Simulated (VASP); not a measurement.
A run of VASP 6.6.1 is set up as follows.

The input INCAR:

```
PREC = Accurate
ENCUT = 400
EDIFF = 1E-8
ISMEAR = -1
SIGMA = 0.03
LREAL = False
LASPH = True
NELM = 200
ALGO = Normal
ISIF = 2
LWAVE = False
LCHARG = False
GGA = CA
LEFG = True
NBANDS = 15
GGA_COMPAT = False
LMAXMIX = 6
```

KPOINTS

```
regular mesh
0
Gamma
  10 10 10
```

File POSCAR:

```
LaP
1.0
    0.0000000000      3.0727500000      3.0125000000
    3.0727500000      0.0000000000      3.0125000000
    3.0727500000      3.0727500000      0.0000000000
La P
1 1
Direct
    0.0000000000      0.0000000000      0.0000000000
    0.5000000000      0.5000000000      0.5000000000
```

Potentials or basis: VASP PAW LDA potentials, release 64 (La, P).

The run is started by

```sh
$ cat potpaw_LDA.64/La/POTCAR potpaw_LDA.64/P/POTCAR > POTCAR
$ mpirun -np 1 vasp_std > vasp.out
```

(1) Predict the band gap on the k mesh.

(2) Estimate the pressure.

## Answers

(1) zero (bands 8 and 9 overlap by 0.20 eV).

(2) -5.7 GPa.

Caveat: the cell differs from its parent crystal (equal xx and yy strain of +2 %); the cell stands under tension; semilocal functionals underestimate gaps, and a narrow one can read as zero; without QUAD_EFG the Cq values of the log hold for a quadrupole moment of 1 mb, not for the nuclei; spin-orbit coupling is left out, which moves the levels of the heavy elements.

Run time: the VASP run behind this (2 atoms in its input) took 54 s of wall time on one MPI rank of Intel Xeon 8481C. The host was shared with other jobs, which can slow a run.
